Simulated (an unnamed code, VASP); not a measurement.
## InP in VASP and in the unnamed code

Contents of INCAR:

```
PREC = Accurate ; ENCUT = 450
EDIFF = 1E-7 ; ISMEAR = 0
SIGMA = 0.02 ; LREAL = F
LASPH = T ; NELM = 120
ALGO = Normal ; ISIF = 2
LWAVE = F ; LCHARG = F
GGA = PS ; IBRION = 2
NSW = 60 ; EDIFFG = -0.002
GGA_COMPAT = F ; NELMIN = 4
```

File KPOINTS:

```
regular mesh
0
Gamma
  10 10 10
```

The input POSCAR:

```
InP
1.0
    0.0000000000      2.9685800004      2.9215529905
    2.9685800004      0.0000000000      2.9215529905
    2.9685800004      2.9685800004      0.0000000000
In P
1 1
Direct
    0.0000000000      0.0000000000      0.0000000000
    0.2500000000      0.2500000000      0.2500000000
```

Input for the unnamed code:

```yaml
crystal:
  lattice:
    - [0.0, 2.9685800004, 2.9215529905]
    - [2.9685800004, 0.0, 2.9215529905]
    - [2.9685800004, 2.9685800004, 0.0]
  atoms:
    - { symbol: In, position: [0.0, 0.0, 0.0] }
    - { symbol: P, position: [0.25, 0.25, 0.25] }
basis:
  ecutwfc: 420
kpoints:
  mp_grid: { grid: [10, 10, 10] }
hamiltonian:
  xc: pbesol
  pseudopotentials: { kind: paw }
scf:
  occupations: { method: gaussian, width: 0.02 }
output:
  forces: true
  stress: true
  eigenvalues: true
relax:
  adjacent_minimum: "off"
  f_tol: 0.002
  max_steps: 40
```

Change from the starting cell: strained cell.

Alike in both runs: task relaxation of the atoms; functional PBEsol; k mesh 10 × 10 × 10; occupations gaussian, width 0.02 eV; no spin polarisation.

|  | VASP | unnamed code |
| --- | --- | --- |
| version | VASP 6.6.1 | unnamed code |
| potentials or method | VASP PAW PBE potentials, release 64 (In_d, P) | scalar-relativistic, plane waves, PAW |
| plane-wave cutoff (eV) | 450 | 420 |
| valence electrons in the cell | 18 | 18 |

VASP gave:

```
gap on the k mesh at the Fermi level, each at its own relaxed structure (eV) : 0.44
```

**Question.** Estimate the unnamed code's values.

**Answer.** gap on the k mesh at the Fermi level, each at its own relaxed structure (eV): 0.45.

VASP's potentials were made for PBE, not for PBEsol. The unnamed code's warnings: stress scf threshold loose.

Noted on VASP's run: the relaxation stopped at its first step, so nothing moved.

Time and hardware:

|  | VASP | unnamed code |
| --- | --- | --- |
| wall time | not given | 3.4 s |
| run on | 1 core | 2 threads |
| processor | Intel Xeon 8259CL | Intel Xeon at 2.3 GHz |
| launch command | `mpirun -np 1 vasp_std > vasp.out` | `dft run input.yaml --threads 2 --pin off --max-ram 6144MiB --backend cpu --events-out ev --progress --plain --runs-dir out` |

Each time is that of a single run on a shared host, so it is rough. The unnamed code's time covers its whole relaxation. The unnamed code was a development build. These times show the scale of the cost.
